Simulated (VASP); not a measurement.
Write the native input for VASP 6.6.1 that does the following.

* Task: single point
* Functional: r2SCAN
* Potentials or basis: VASP PAW PBE potentials, release 64 (Be)
* Cutoff: 520 eV
* k mesh: 11 × 11 × 16
* Occupations: fermi-dirac, width 0.1 eV
* Spin: no spin polarisation
* Dipole correction: no
* Further INCAR settings: ALGO = Normal; EDIFF = 1e-07; NBANDS = 10

Crystal: Be.

```
Be
1.0
     3.57070    0.00000    0.00000
    -1.78535    3.09232    0.00000
     0.00000    0.00000    2.19262
Be
3
Direct
  0.00000 0.00000 0.00000
  0.33333 0.66667 0.50000
  0.66667 0.33333 0.50000
```

This isn't the form of Be at room conditions, which is hcp.

The input as run:

POSCAR

```
Be
1.0
    3.5707001494      0.0000000000      0.0000000000
   -1.7853500747      3.0923170387      0.0000000000
    0.0000000000      0.0000000000      2.1926199766
Be
3
Direct
    1.0000000000      1.0000000000      1.0000000000
    0.3333333333      0.6666666667      0.5000000000
    0.6666666667      0.3333333333      0.5000000000
```

INCAR.step1

```
SYSTEM = Be
ALGO = Normal
EDIFF = 1E-4
ENCUT = 520
GGA = PE
ISMEAR = -1
LASPH = .True.
LCHARG = .False.
LREAL = .False.
LWAVE = .True.
NBANDS = 10
NELM = 80
PREC = Accurate
SIGMA = 0.1
```

INCAR.step2

```
SYSTEM = Be
ALGO = Normal
EDIFF = 1E-7
ENCUT = 520
ISIF = 2
ISMEAR = -1
ISTART = 1
LASPH = .True.
LCHARG = .False.
LMIXTAU = .True.
LREAL = .False.
LWAVE = .False.
METAGGA = R2SCAN
NBANDS = 10
NELM = 80
PREC = Accurate
SIGMA = 0.1
```

KPOINTS

```
k-points
0
Gamma
  11 11 16
  0 0 0
```

Potentials or basis: VASP PAW PBE potentials, release 64 (Be).

Launch:

```sh
$ cat potpaw_PBE.64/Be/POTCAR > POTCAR
$ cp INCAR.step1 INCAR
$ mpirun -np 1 vasp_std > vasp.out
$ cp INCAR.step2 INCAR
$ mpirun -np 1 vasp_std > vasp.out
```

Results of the run:

The pressure is 0.2 GPa and the band gap on the k mesh is zero (bands 3 and 4 overlap by 5.20 eV).

Caveat: the PAW data sets were made with another functional, which shifts forces and pressure a little.

Run time: 64 s on 1 thread of Intel(R) Xeon(R) Platinum 8488C (Sapphire Rapids), on a shared host, peak memory 0.15 GiB.
